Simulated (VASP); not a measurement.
# Au (P6_3/mmc) in VASP: notebook

The runs below take Au through single point, with PBEsol.

All numbers are computed with VASP 6.6.1; they aren't measurements. Logs are shortened: lines on timing, memory, paths and dates and some standing lists are left out, and cuts for length are marked.

### Step 1. The cell of the first run

Symmetry: P6_3/mmc, No. 194, hexagonal system. The conventional cell has a = 2.884 Å, b = 2.884 Å, c = 4.927 Å, α = 90.00°, β = 90.00°, γ = 120.00°. Au (site symmetry -6m2) has 12 Au at 2.88 to 2.97 Å within 3.8 Å.

This isn't the form of Au at room conditions, which is fcc.

### Step 2. Single point, PBEsol (strained)

Input file INCAR:

```
  PREC = Accurate
  ENCUT = 500
  EDIFF = 1E-6
  ISMEAR = 0
  SIGMA = 0.1
  LREAL = F
  LASPH = T
  NELM = 120
  ALGO = Normal
  ISIF = 2
  LWAVE = F
  LCHARG = F
  GGA = PS
  NBANDS = 18
  GGA_COMPAT = F
```

Input file KPOINTS:

```
Automatic mesh
0
Gamma
  18 18 10
```

Input file POSCAR:

```
Au
1.0
    2.8841644191      0.0000000000      0.0000000000
   -1.4420822095      2.4977596557      0.0000000000
    0.0000000000      0.0000000000      4.9265552000
Au
2
Direct
    0.3333333333      0.6666666667      0.7500000000
    0.6666666667      0.3333333333      0.2500000000
```

Potentials or basis: VASP PAW PBE potentials, release 64 (Au).

Started as:

```console
$ cat potpaw_PBE.64/Au/POTCAR > POTCAR
$ mpirun -np 1 vasp_std > vasp.out
```

OUTCAR:

```text
PREC = Accurate
   ENCUT = 500
   EDIFF = 1E-6
   ISMEAR = 0
   LREAL = F
   LASPH = T
   NELM = 120
   ISIF = 2
   GGA = PS

 ion  position               nearest neighbor table
   1  0.333  0.667  0.750-   2 2.97   2 2.97   2 2.97   2 2.97   2 2.97   2 2.97
   2  0.667  0.333  0.250-   1 2.97   1 2.97   1 2.97   1 2.97   1 2.97   1 2.97

  LATTYP: Found a hexagonal cell.
 ALAT       =     2.8841644191
 C/A-ratio  =     1.7081395108

  Lattice vectors:

 A1 = (   2.8841644191,   0.0000000000,   0.0000000000)
 A2 = (  -1.4420822095,   2.4977596557,   0.0000000000)
 A3 = (   0.0000000000,   0.0000000000,   4.9265552000)

Analysis of symmetry for initial positions (statically):
=====================================================================
 Subroutine PRICEL returns:
 Original cell was already a primitive cell.

 Routine SETGRP: Setting up the symmetry group for a
 hexagonal supercell.

 Subroutine GETGRP returns: Found 24 space group operations
 (whereof 12 operations were pure point group operations)
 out of a pool of 24 trial point group operations.

The static configuration has the point symmetry D_3d.
 The point group associated with its full space group is D_6h.

Analysis of symmetry for dynamics (positions and initial velocities):
=====================================================================
 Subroutine PRICEL returns:
 Original cell was already a primitive cell.

 Routine SETGRP: Setting up the symmetry group for a
 hexagonal supercell.

 Subroutine GETGRP returns: Found 24 space group operations
 (whereof 12 operations were pure point group operations)
 out of a pool of 24 trial point group operations.

The dynamic configuration has the point symmetry D_3d.
 The point group associated with its full space group is D_6h.

 Subroutine INISYM returns: Found 24 space group operations
 (whereof 12 operations are pure point group operations),
 and found     1 'primitive' translations

----------------------------------------------------------------------------------------

                                     Primitive cell

  volume of cell :      35.4907

  direct lattice vectors                    reciprocal lattice vectors
     2.884164419  0.000000000  0.000000000     0.346720871  0.200179388  0.000000000
    -1.442082210  2.497759656  0.000000000     0.000000000  0.400358777  0.000000000
     0.000000000  0.000000000  4.926555200     0.000000000  0.000000000  0.202981588

  length of vectors
     2.884164419  2.884164419  4.926555200     0.400358777  0.400358777  0.202981588

  position of ions in fractional coordinates (direct lattice)
     0.333333333  0.666666667  0.750000000
     0.666666667  0.333333333  0.250000000

  ion indices of the primitive-cell ions
   primitive index   ion index
                 1           1
                 2           2

----------------------------------------------------------------------------------------

 KPOINTS: Automatic mesh

Automatic generation of k-mesh.
 Grid dimensions read from file:
 generate k-points for:   18   18   10

 Generating k-lattice:

  Cartesian coordinates                     Fractional coordinates (reciprocal lattice)
     0.019262271  0.011121077  0.000000000     0.055555556 -0.000000000  0.000000000
     0.000000000  0.022242154  0.000000000     0.000000000  0.055555556  0.000000000
     0.000000000  0.000000000  0.020298159     0.000000000  0.000000000  0.100000000

  Length of vectors
     0.022242154  0.022242154  0.020298159

  Shift w.r.t. Gamma in fractional coordinates (k-lattice)
     0.000000000  0.000000000  0.000000000

 Subroutine IBZKPT returns following result:
 ===========================================

 Found    222 irreducible k-points:

 Following reciprocal coordinates:
            Coordinates               Weight
  0.000000  0.000000  0.000000      1.000000
  0.055556 -0.000000  0.000000      6.000000
  0.111111 -0.000000  0.000000      6.000000
  0.166667  0.000000  0.000000      6.000000
  0.222222  0.000000  0.000000      6.000000
  0.277778  0.000000  0.000000      6.000000
[... 16 lines left out ...]
  0.333333  0.111111  0.000000     12.000000
  0.388889  0.111111  0.000000     12.000000
 [... further k-points ...]
   k-points           NKPTS =    222   k-points in BZ     NKDIM =    222   number of bands    NBANDS=     18
   number of dos      NEDOS =    301   number of ions     NIONS =      2
   total plane-waves  NPLWV =  20736
   dimension x,y,z NGX =    24 NGY =   24 NGZ =   36
   dimension x,y,z NGXF=    48 NGYF=   48 NGZF=   72
   ions per type =               2
   NGX,Y,Z   is equivalent  to a cutoff of  13.83, 13.83, 12.15 a.u.
   NGXF,Y,Z  is equivalent  to a cutoff of  27.67, 27.67, 24.30 a.u.
 SYSTEM =  unknown system
   PREC   = accura    normal or accurate (medium, high low for compatibility)
   ISTART =      0    job   : 0-new  1-cont  2-samecut
   ICHARG =      2    charge: 1-file 2-atom 10-const
   ISPIN  =      1    spin polarized calculation?
   LNONCOLLINEAR =      F non collinear calculations
   LSORBIT =      F    spin-orbit coupling
   LASPH  =      T    aspherical Exc in radial PAW
   ENCUT  =  500.0 eV  36.75 Ry    6.06 a.u.   5.26  5.26  8.98*2*pi/ulx,y,z
   NELM   =    120;   NELMIN=  2; NELMDL= -5     # of ELM steps
   EDIFF  = 0.1E-05   stopping-criterion for ELM
   LREAL  =      F    real-space projection
   EDIFFG = 0.1E-04   stopping-criterion for IOM
   NSW    =      0    number of steps for IOM
   IBRION =     -1    ionic relax: 0-MD 1-quasi-New 2-CG
   NFREE  =      0    steps in history (QN), initial steepest desc. (CG)
   ISIF   =      2    stress and relaxation
   ISYM   =      2    0-nonsym 1-usesym 2-fastsym
   POTIM  = 0.5000    time-step for ionic-motion
   TEBEG  =    0.0;   TEEND  =   0.0 temperature during run
   PSTRESS=    0.0 pullay stress
   NELECT =      22.0000    total number of electrons
   NUPDOWN=      -1.0000    fix difference up-down
   EMIN   =  10.00;   EMAX   =-10.00  energy-range for DOS
   EFERMI =   0.00;   METHOD = LEGACY
   ISMEAR =     0;   SIGMA  =   0.10  broadening in eV -4-tet -1-fermi 0-gaus
   EFERMI_NEDOS =   21; number of points for ismear=-14 and -15
   IALGO  =     38    algorithm
   IMIX   =      4    mixing-type and parameters
     AMIX     =   0.40;   BMIX     =  1.00
     AMIX_MAG =   1.60;   BMIX_MAG =  1.00
  volume/ion in A,a.u.               =      17.75       119.75
  Fermi-wavevector in a.u.,A,eV,Ry     =   1.395868  2.637808 26.510242  1.948448
  Thomas-Fermi vector in A             =   2.519278
   LORBIT       =      0    0 simple, 1 ext, 2 COOP (PROOUT), +10 PAW based schemes
   GGA     = PS    functional components
   LHFCALC =     F    Hartree Fock is set to
   AEXX    =    0.0000 exact exchange contribution
   IVDW    =     0    specifies the selected vdW correction
   LEPSILON=     F    determine dielectric tensor
   LRPA    =     F    only Hartree local field effects (RPA)
 non-spin polarized calculation
 Gauss-broadening in eV      SIGMA  =   0.10
  energy-cutoff  :      500.00
  volume of cell :       35.49
 maximum number of plane-waves:       916
 NGX is ok and might be reduce to    24

 number of electron      22.0000002 magnetization

 Free energy of the ion-electron system (eV)
  ---------------------------------------------------
  ext. energy  EPLUGINS =         0.00000000
  ---------------------------------------------------
  free energy    TOTEN  =        -7.79892701 eV

  energy without entropy =       -7.79397876  energy(sigma->0) =       -7.79645289

 E-fermi :   8.5924     XC(G=0): -12.6443

 val. band max:        8.5885153156   @ k =   0.3889   0.1111   0.2000
 cond. band min:       8.5938805455   @ k =   0.2778   0.0556   0.3000
 fundamental gap:      0.0053652299
 Fermi energy:         8.5924471560

 k-point     1 :       0.0000    0.0000    0.0000
  band No.  band energies     occupation
      1      -0.8844      2.00000
      2       1.4977      2.00000
      3       3.8902      2.00000
      4       4.2374      2.00000
      5       4.2374      2.00000
      6       4.5096      2.00000
[... 10 lines left out ...]
     17      26.9461      0.00000
     18      26.9461      0.00000

 k-point     2 :       0.0556   -0.0000    0.0000
  band No.  band energies     occupation
      1      -0.7878      2.00000
      2       1.5797      2.00000
      3       3.8784      2.00000
      4       4.2425      2.00000
      5       4.3010      2.00000
      6       4.4741      2.00000
[... 10 lines left out ...]
     17      26.3902      0.00000
     18      26.4648      0.00000

 k-point     3 :       0.1111   -0.0000    0.0000
  band No.  band energies     occupation
      1      -0.5041      2.00000
      2       1.8107      2.00000
      3       3.8118      2.00000
      4       4.2735      2.00000
      5       4.4139      2.00000
      6       4.4879      2.00000
[... 10 lines left out ...]
     17      25.2652      0.00000
     18      26.4923      0.00000

 k-point     4 :       0.1667    0.0000    0.0000
  band No.  band energies     occupation
      1      -0.0540      2.00000
      2       2.1334      2.00000
      3       3.7076      2.00000
      4       4.1784      2.00000
      5       4.4376      2.00000
      6       4.5628      2.00000
[... 10 lines left out ...]
     17      24.9480      0.00000
     18      25.8331      0.00000

 k-point     5 :       0.2222    0.0000    0.0000
  band No.  band energies     occupation
      1       0.5181      2.00000
      2       2.4058      2.00000
      3       3.7038      2.00000
      4       3.9104      2.00000
      5       4.0492      2.00000
      6       4.8389      2.00000
[... 10 lines left out ...]
     17      25.2617      0.00000
     18      25.5828      0.00000

 k-point     6 :       0.2778    0.0000    0.0000
  band No.  band energies     occupation
      1       1.1253      2.00000
      2       2.4583      2.00000
      3       3.4523      2.00000
      4       3.8979      2.00000
      5       4.0450      2.00000
      6       4.6835      2.00000
[... 10 lines left out ...]
     17      23.4018      0.00000
     18      25.1998      0.00000

 k-point     7 :       0.3333   -0.0000    0.0000
  band No.  band energies     occupation
      1       1.6272      2.00000
      2       2.3509      2.00000
      3       3.0867      2.00000
      4       4.0536      2.00000
      5       4.3830      2.00000
      6       4.5476      2.00000
[... 10 lines left out ...]
     17      22.1107      0.00000
     18      24.5065      0.00000

 k-point     8 :       0.3889    0.0000    0.0000
  band No.  band energies     occupation
      1       1.9135      2.00000
      2       2.2171      2.00000
      3       2.8218      2.00000
      4       4.3067      2.00000
      5       4.4426      2.00000
      6       4.4876      2.00000
[... 10 lines left out ...]
     17      21.0932      0.00000
     18      23.9189      0.00000
[... 229 lines left out ...]
     17      25.3302      0.00000
     18      26.1177      0.00000

 k-point    20 :       0.1667    0.1111    0.0000
  band No.  band energies     occupation
      1       0.7738      2.00000
      2       2.6393      2.00000
      3       3.4717      2.00000
      4       3.8104      2.00000
      5       4.0885      2.00000
      6       4.5193      2.00000
[... 10 lines left out ...]
     17      25.5240      0.00000
     18      25.7308      0.00000

 k-point    21 :       0.2222    0.1111    0.0000
  band No.  band energies     occupation
      1       1.3853      2.00000
      2       2.7173      2.00000
      3       3.4110      2.00000
      4       3.5785      2.00000
      5       4.0886      2.00000
      6       4.3711      2.00000
[... 10 lines left out ...]
     17      23.7420      0.00000
     18      24.8578      0.00000

 k-point    22 :       0.2778    0.1111    0.0000
  band No.  band energies     occupation
      1       1.9033      2.00000
      2       2.5941      2.00000
      3       3.0865      2.00000
      4       3.8483      2.00000
      5       4.2703      2.00000
      6       4.2751      2.00000
[... 10 lines left out ...]
     17      22.2843      0.00000
     18      24.0797      0.00000

 k-point    23 :       0.3333    0.1111    0.0000
  band No.  band energies     occupation
      1       2.1956      2.00000
      2       2.4502      2.00000
      3       2.8491      2.00000
      4       4.2056      2.00000
      5       4.2224      2.00000
      6       4.5392      2.00000
[... 10 lines left out ...]
     17      21.2765      0.00000
     18      23.5042      0.00000

 k-point    24 :       0.3889    0.1111    0.0000
  band No.  band energies     occupation
      1       2.2950      2.00000
      2       2.3547      2.00000
      3       2.7048      2.00000
      4       4.2283      2.00000
      5       4.4351      2.00000
      6       4.5470      2.00000
[... 10 lines left out ...]
     17      20.4121      0.00000
     18      23.1659      0.00000

 [... further k-points ...]
[... 5 lines left out ...]
  --------------------------------------------------------------------------------------
  -------------------------------------------------------------------------------------
  Total       -1.3466439     -1.3466439     -1.4734042     -0.0000000      0.0000000     -0.0000000
  in kB      -60.7924052    -60.7924052    -66.5148297     -0.0000000      0.0000000     -0.0000000
  external PRESSURE =     -62.6998800 kB  Pullay stress =       0.0000000 kB

 VOLUME and BASIS-vectors are now :
 -----------------------------------------------------------------------------
  energy-cutoff  :      500.00
  volume of cell :       35.49
      direct lattice vectors                 reciprocal lattice vectors
     2.884164419  0.000000000  0.000000000     0.346720871  0.200179388  0.000000000
    -1.442082210  2.497759656  0.000000000     0.000000000  0.400358777  0.000000000
     0.000000000  0.000000000  4.926555200     0.000000000  0.000000000  0.202981588

 POSITION                                       TOTAL-FORCE (eV/Angst)
 -----------------------------------------------------------------------------------
     -0.00000      1.66517      3.69492        -0.000000      0.000000      0.000000
      1.44208      0.83259      1.23164         0.000000     -0.000000      0.000000
 -----------------------------------------------------------------------------------
    total drift:                               -0.000000      0.000000     -0.000000

  FREE ENERGIE OF THE ION-ELECTRON SYSTEM (eV)
  ---------------------------------------------------
  free  energy   TOTEN  =        -7.7989270126 eV

  energy  without entropy=       -7.7939787642  energy(sigma->0) =       -7.79645289
```

Wall time 82 s (1 thread of Intel Xeon 8481C, shared host); peak memory 0.24 GiB.

What came out:

```
Free energy            : -7.7989 eV
Pressure               : -6.3 GPa
Band gap on the k mesh : zero (bands 11 and 12 overlap by 6.65 eV)
```

Levels at points of the mesh, in eV from the Fermi level:
```csv
k point,band 7,band 8,band 9,band 10,band 11,band 12,band 13,band 14,band 15,band 16
"(0.00, 0.00, 0.00)",-4.08,-3.31,-3.31,-2.11,-2.11,-1.11,2.29,14.69,15.36,16.72
"(0.50, 0.00, 0.00)",-3.48,-1.93,-1.76,-1.60,0.41,1.58,5.52,6.97,7.05,10.40
"(0.00, 0.00, 0.50)",-4.37,-4.37,-2.53,-2.53,-2.53,-2.53,9.98,9.98,14.98,14.98
"(0.50, 0.00, 0.50)",-2.33,-2.33,-1.67,-1.67,0.53,0.53,3.81,3.81,12.79,12.79
```

Caveat: the cell differs from its parent crystal (strained); the cell stands under tension; the PAW data sets were made with another functional, which shifts forces and pressure a little; spin-orbit coupling is left out, which moves the levels of the heavy elements.

(Continued in part 2 of 2.)

The gap in the log of VASP goes by the Fermi energy; the results here count the filled bands.